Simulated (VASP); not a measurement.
# Br (Cmce) in VASP: notebook

Runs on Br. Level: PBE+D3(BJ). Tasks: relaxation of shape and atoms at fixed volume.

Program: VASP 6.6.1. These are calculated values, not measurements. Logs are shortened: lines on timing, memory, paths and dates and some standing lists are left out, and cuts for length are marked.

## Step 1: The cell of the first run

It takes space group Cmce (No. 64, orthorhombic). Conventional cell: a = 7.063 Å, b = 4.188 Å, c = 8.660 Å, α = 90.00°, β = 90.00°, γ = 90.00°. Within 3.2 Å of Br (site symmetry m) lie 3 Br at 2.42 to 3.09 Å.

## Step 2: Relaxation of shape and atoms at fixed volume, PBE+D3(BJ) (32.02 Å³/atom)

INCAR reads:

```
ALGO = Normal
EDIFF = 1E-6
EDIFFG = -0.01
ENCUT = 600
GGA = PE
IBRION = 2
ISIF = 4
ISMEAR = 0
IVDW = 12
LASPH = T
LCHARG = F
LREAL = F
LWAVE = F
NELM = 60
NSW = 50
PREC = Accurate
SIGMA = 0.02
```

KPOINTS reads:

```
k-points
0
Gamma
  8 8 4
```

POSCAR reads:

```
Br
1.0
    3.5314505630     -2.0941602897      0.0000000000
    3.5314505630      2.0941602897      0.0000000000
    0.0000000000      0.0000000000      8.6601462553
Br
4
Direct
    0.8487824555      0.1512175445      0.1190908492
    0.6512175445      0.3487824555      0.6190908492
    0.1512175445      0.8487824555      0.8809091508
    0.3487824555      0.6512175445      0.3809091508
```

Potentials or basis: VASP PAW PBE potentials, release 64 (Br).

Launch:

```
cat potpaw_PBE.64/Br/POTCAR > POTCAR
mpirun -np 1 vasp_std > vasp.out
```

OUTCAR:

```text
EDIFF = 1E-6
   EDIFFG = -0.01
   ENCUT = 600
   GGA = PE
   IBRION = 2
   ISIF = 4
   ISMEAR = 0
   IVDW = 12
   LASPH = T
   LREAL = F
   NELM = 60
   NSW = 50
   PREC = Accurate
 IVDW          = 12

 ion  position               nearest neighbor table
   1  0.849  0.151  0.119-   3 2.42
   2  0.651  0.349  0.619-   4 2.42
   3  0.151  0.849  0.881-   1 2.42
   4  0.349  0.651  0.381-   2 2.42

  LATTYP: Found a base centered orthorhombic cell.
 ALAT       =     4.1883205794
 B/A-ratio  =     1.6863325030
 C/A-ratio  =     2.0676894452

  Lattice vectors:

 A1 = (  -3.5314505630,  -2.0941602897,   0.0000000000)
 A2 = (   3.5314505630,  -2.0941602897,   0.0000000000)
 A3 = (   0.0000000000,   0.0000000000,   8.6601462553)

Analysis of symmetry for initial positions (statically):
=====================================================================
 Subroutine PRICEL returns:
 Original cell was already a primitive cell.

 Routine SETGRP: Setting up the symmetry group for a
 base centered orthorhombic supercell.

 Subroutine GETGRP returns: Found  8 space group operations
 (whereof  4 operations were pure point group operations)
 out of a pool of  8 trial point group operations.

The static configuration has the point symmetry C_2h.
 The point group associated with its full space group is D_2h.

Analysis of symmetry for dynamics (positions and initial velocities):
=====================================================================
 Subroutine PRICEL returns:
 Original cell was already a primitive cell.

 Routine SETGRP: Setting up the symmetry group for a
 base centered orthorhombic supercell.

 Subroutine GETGRP returns: Found  8 space group operations
 (whereof  4 operations were pure point group operations)
 out of a pool of  8 trial point group operations.

The dynamic configuration has the point symmetry C_2h.
 The point group associated with its full space group is D_2h.

 Subroutine INISYM returns: Found  8 space group operations
 (whereof  4 operations are pure point group operations),
 and found     1 'primitive' translations

----------------------------------------------------------------------------------------

                                     Primitive cell

  volume of cell :     128.0909

  direct lattice vectors                    reciprocal lattice vectors
     3.531450563 -2.094160290  0.000000000     0.141584879 -0.238759183  0.000000000
     3.531450563  2.094160290  0.000000000     0.141584879  0.238759183  0.000000000
     0.000000000  0.000000000  8.660146255     0.000000000  0.000000000  0.115471491

  length of vectors
     4.105685131  4.105685131  8.660146255     0.277582826  0.277582826  0.115471491

  position of ions in fractional coordinates (direct lattice)
     0.848782456  0.151217544  0.119090849
     0.651217544  0.348782456  0.619090849
     0.151217544  0.848782456  0.880909151
     0.348782456  0.651217544  0.380909151

  ion indices of the primitive-cell ions
   primitive index   ion index
                 1           1
                 2           2
                 3           3
                 4           4

----------------------------------------------------------------------------------------

 KPOINTS: k-points

Automatic generation of k-mesh.
 Grid dimensions read from file:
 generate k-points for:    8    8    4

 Generating k-lattice:

  Cartesian coordinates                     Fractional coordinates (reciprocal lattice)
     0.017698110 -0.029844898  0.000000000     0.125000000  0.000000000  0.000000000
     0.017698110  0.029844898  0.000000000     0.000000000  0.125000000  0.000000000
     0.000000000  0.000000000  0.028867873     0.000000000  0.000000000  0.250000000

  Length of vectors
     0.034697853  0.034697853  0.028867873

  Shift w.r.t. Gamma in fractional coordinates (k-lattice)
     0.000000000  0.000000000  0.000000000

 Subroutine IBZKPT returns following result:
 ===========================================

 Found     63 irreducible k-points:

 Following reciprocal coordinates:
            Coordinates               Weight
  0.000000  0.000000  0.000000      1.000000
  0.125000 -0.000000  0.000000      4.000000
  0.250000 -0.000000  0.000000      4.000000
  0.375000  0.000000  0.000000      4.000000
  0.500000 -0.000000  0.000000      2.000000
  0.125000  0.125000  0.000000      2.000000
[... 16 lines left out ...]
  0.125000 -0.000000  0.250000      8.000000
  0.250000 -0.000000  0.250000      8.000000
 [... further k-points ...]
   k-points           NKPTS =     63   k-points in BZ     NKDIM =     63   number of bands    NBANDS=     18
   number of dos      NEDOS =    301   number of ions     NIONS =      4
   total plane-waves  NPLWV =  90720
   dimension x,y,z NGX =    36 NGY =   36 NGZ =   70
   dimension x,y,z NGXF=    72 NGYF=   72 NGZF=  140
   ions per type =               4
   NGX,Y,Z   is equivalent  to a cutoff of  14.58, 14.58, 13.44 a.u.
   NGXF,Y,Z  is equivalent  to a cutoff of  29.15, 29.15, 26.88 a.u.
 SYSTEM =  unknown system
   PREC   = accura    normal or accurate (medium, high low for compatibility)
   ISTART =      0    job   : 0-new  1-cont  2-samecut
   ICHARG =      2    charge: 1-file 2-atom 10-const
   ISPIN  =      1    spin polarized calculation?
   LNONCOLLINEAR =      F non collinear calculations
   LSORBIT =      F    spin-orbit coupling
   LASPH  =      T    aspherical Exc in radial PAW
   ENCUT  =  600.0 eV  44.10 Ry    6.64 a.u.   8.20  8.20 17.30*2*pi/ulx,y,z
   NELM   =     60;   NELMIN=  2; NELMDL= -5     # of ELM steps
   EDIFF  = 0.1E-05   stopping-criterion for ELM
   LREAL  =      F    real-space projection
   EDIFFG = -.1E-01   stopping-criterion for IOM
   NSW    =     50    number of steps for IOM
   IBRION =      2    ionic relax: 0-MD 1-quasi-New 2-CG
   NFREE  =      1    steps in history (QN), initial steepest desc. (CG)
   ISIF   =      4    stress and relaxation
   ISYM   =      2    0-nonsym 1-usesym 2-fastsym
   POTIM  = 0.5000    time-step for ionic-motion
   TEBEG  =    0.0;   TEEND  =   0.0 temperature during run
   PSTRESS=    0.0 pullay stress
   NELECT =      28.0000    total number of electrons
   NUPDOWN=      -1.0000    fix difference up-down
   EMIN   =  10.00;   EMAX   =-10.00  energy-range for DOS
   EFERMI =   0.00;   METHOD = LEGACY
   ISMEAR =     0;   SIGMA  =   0.02  broadening in eV -4-tet -1-fermi 0-gaus
   EFERMI_NEDOS =   21; number of points for ismear=-14 and -15
   IALGO  =     38    algorithm
   IMIX   =      4    mixing-type and parameters
     AMIX     =   0.40;   BMIX     =  1.00
     AMIX_MAG =   1.60;   BMIX_MAG =  1.00
  volume/ion in A,a.u.               =      32.02       216.10
  Fermi-wavevector in a.u.,A,eV,Ry     =   0.986177  1.863604 13.232272  0.972545
  Thomas-Fermi vector in A             =   2.117538
   LORBIT       =      0    0 simple, 1 ext, 2 COOP (PROOUT), +10 PAW based schemes
   GGA     = PE    functional components
   LHFCALC =     F    Hartree Fock is set to
   AEXX    =    0.0000 exact exchange contribution
   IVDW    =    12    specifies the selected vdW correction
   LEPSILON=     F    determine dielectric tensor
   LRPA    =     F    only Hartree local field effects (RPA)
 conjugate gradient relaxation of ions
 non-spin polarized calculation
 Gauss-broadening in eV      SIGMA  =   0.02
  energy-cutoff  :      600.00
  volume of cell :      128.09
 maximum number of plane-waves:      4302
 NGX is ok and might be reduce to    36

--------------------------------------- Ionic step        1  -------------------------------------------

 number of electron      28.0000000 magnetization

 Free energy of the ion-electron system (eV)
  ---------------------------------------------------
  ext. energy  EPLUGINS =         0.00000000
  ---------------------------------------------------
  free energy    TOTEN  =        -6.48487173 eV

  energy without entropy =       -6.48487173  energy(sigma->0) =       -6.48487173

------------------------ aborting loop because EDIFF is reached ----------------------------------------

 Edisp (eV)   -0.89563

 E8    (eV) :    -0.3542

  FORCE on cell =-STRESS in cart. coord.  units (eV):
  Direction    XX          YY          ZZ          XY          YZ          ZX
  --------------------------------------------------------------------------------------
  -------------------------------------------------------------------------------------
  Total      -0.12970    -0.72236    -1.30661     0.00000     0.00000     0.00000
  in kB      -1.62224    -9.03532   -16.34328     0.00000     0.00000     0.00000
  external pressure =       -9.00 kB  Pullay stress =        0.00 kB
[... 149 lines left out ...]
  energy  without entropy=       -7.3873940266  energy(sigma->0) =       -7.38739403

--------------------------------------- Ionic step        5  -------------------------------------------

 number of electron      27.9999999 magnetization

 Free energy of the ion-electron system (eV)
  ---------------------------------------------------
  ext. energy  EPLUGINS =         0.00000000
  ---------------------------------------------------
  free energy    TOTEN  =        -6.49388992 eV

  energy without entropy =       -6.49388992  energy(sigma->0) =       -6.49388992

 E-fermi :   0.2812     XC(G=0):  -8.1354

 val. band max:        0.1676657887   @ k =   0.0000   0.0000   0.0000
 cond. band min:       1.5111647688   @ k =   0.1250  -0.0000   0.0000
 fundamental gap:      1.3434989801
 Fermi energy:         0.2812300225

 k-point     1 :       0.0000    0.0000    0.0000
  band No.  band energies     occupation
      1     -15.6867      2.00000
      2     -15.0352      2.00000
      3     -13.5627      2.00000
      4     -12.3781      2.00000
      5      -4.8855      2.00000
      6      -3.4368      2.00000
[... 10 lines left out ...]
     17       6.0293      0.00000
     18       6.9063      0.00000
[... 466 lines left out ...]
      2     -15.0997      2.00000
      3     -13.2644      2.00000
      4     -12.6925      2.00000
      5      -4.8099      2.00000
      6      -4.1750      2.00000
[... 10 lines left out ...]
     17       7.2099      0.00000
     18       7.5745      0.00000

 [... further k-points ...]

------------------------ aborting loop because EDIFF is reached ----------------------------------------

 Edisp (eV)   -0.89369

 E8    (eV) :    -0.3531

  FORCE on cell =-STRESS in cart. coord.  units (eV):
  Direction    XX          YY          ZZ          XY          YZ          ZX
  --------------------------------------------------------------------------------------
  -------------------------------------------------------------------------------------
  Total      -0.22009    -0.25099    -0.22115     0.00000     0.00000     0.00000
  in kB      -2.75295    -3.13947    -2.76614     0.00000     0.00000     0.00000
  external pressure =       -2.89 kB  Pullay stress =        0.00 kB
[... 19 lines left out ...]
  FREE ENERGIE OF THE ION-ELECTRON SYSTEM (eV)
  ---------------------------------------------------
  free  energy   TOTEN  =        -7.3875785622 eV

  energy  without entropy=       -7.3875785622  energy(sigma->0) =       -7.38757856

 reached required accuracy - stopping structural energy minimisation
```

It took 14 min on 1 thread of Intel Xeon 8259CL, shared host; peak memory 0.39 GiB.

Results:

| Quantity | Value |
| --- | --- |
| Free energy | -7.3876 eV |
| Energy gained by relaxing | 1.8 meV/atom |
| Ionic steps | 5 |
| Pressure after relaxing | -0.3 GPa |
| Largest force after relaxing | 0.004 eV/Å |
| Band gap on the k mesh | 1.34 eV (least direct gap 1.38 eV) |
| Dispersion energy per atom | -0.223 eV |

Forces on the atoms (eV/Å):
```
Br   0.000 -0.002 -0.004
Br   0.000  0.002 -0.004
Br   0.000  0.002  0.004
Br   0.000 -0.002  0.004
```

The path:
```
step  energy change (eV)  largest force (eV/Å)  pressure (GPa)  volume (Å³)
   1              0.0000                0.1757           -0.90       128.09
   2             -0.0067                0.0426           -0.26       128.09
   3             -0.0067                0.0281           -0.32       128.09
   4             -0.0069                0.0204           -0.31       128.09
   5             -0.0071                0.0044           -0.29       128.09
```

Final structure:
```yaml
crystal:
  lattice:
    - [3.56337, -2.09225, 0.00000]
    - [3.56337, 2.09225, 0.00000]
    - [0.00000, 0.00000, 8.59038]
  atoms:
    - { symbol: Br, position: [0.85045, 0.14955, 0.11897] }
    - { symbol: Br, position: [0.64955, 0.35045, 0.61897] }
    - { symbol: Br, position: [0.14955, 0.85045, 0.88103] }
    - { symbol: Br, position: [0.35045, 0.64955, 0.38103] }
```

(Continued in part 2 of 2.)
